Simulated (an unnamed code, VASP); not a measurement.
# One calculation of Cd3Te2, two programs

```
Cd Te
1.0
     3.90356    0.00000    0.00000
    -1.95178    3.38058    0.00000
     0.00000    0.00000   19.24301
Cd Te
6 4
Direct
  0.33333 0.66667 0.84388
  0.66667 0.33333 0.34388
  0.66667 0.33333 0.15612
  0.33333 0.66667 0.65612
  0.00000 0.00000 0.00000
  0.00000 0.00000 0.50000
  0.66667 0.33333 0.91410
  0.33333 0.66667 0.41410
  0.66667 0.33333 0.58590
  0.33333 0.66667 0.08590
```

Change from the starting cell: species swapped into the Ti3C2 type (P6_3/mmc, No. 194).

Alike in both runs: task relaxation of cell and atoms; functional PBE; k mesh 5 × 5 × 1; occupations gaussian, width 0.2 eV; no spin polarisation.

|  | VASP | unnamed code |
| --- | --- | --- |
| version | VASP 6.6.1 | unnamed code |
| potentials or method | VASP PAW PBE potentials, release 64 (Cd, Te) | scalar-relativistic, plane waves, PAW |
| plane-wave cutoff (eV) | 600 | 420 |
| valence electrons in the cell | 96 | 184 |

```csv
,VASP,unnamed code,unnamed code less VASP
"gap on the k mesh at the Fermi level, each at its own relaxed structure (eV)",none,none,-
relaxed volume (Å³/atom),31.96,31.60,-0.360
relaxed length of the cell vector where the two differ most in proportion (Å),4.441,4.395,-0.0461
```

A gap of «none» marks a metal or a gap that the smearing closes. VASP's potentials hold 96 valence electrons a cell and the unnamed code's 184, so a difference there can come from the potentials and not from the codes.

The k mesh is coarse, so the values compare programs but aren't converged. Neither program's run includes spin-orbit coupling. Noted on VASP's run: the volume moved by over 15 %.

Run times:

|  | VASP | unnamed code |
| --- | --- | --- |
| wall time | not given | 81 s |
| run on | 1 core | 1 thread |
| processor | Intel Xeon 8259CL | Arm Neoverse V2 |
| launch command | `mpirun -np 1 vasp_std > vasp.out` | `dft run input.yaml --threads 1 --pin off --max-ram 2560MiB --backend cpu --events-out ev --progress --plain --runs-dir out` |

Each time is that of a single run on a host shared with other jobs, which can slow it. The unnamed code's time covers its whole relaxation, of 7 steps. The unnamed code was a development build.
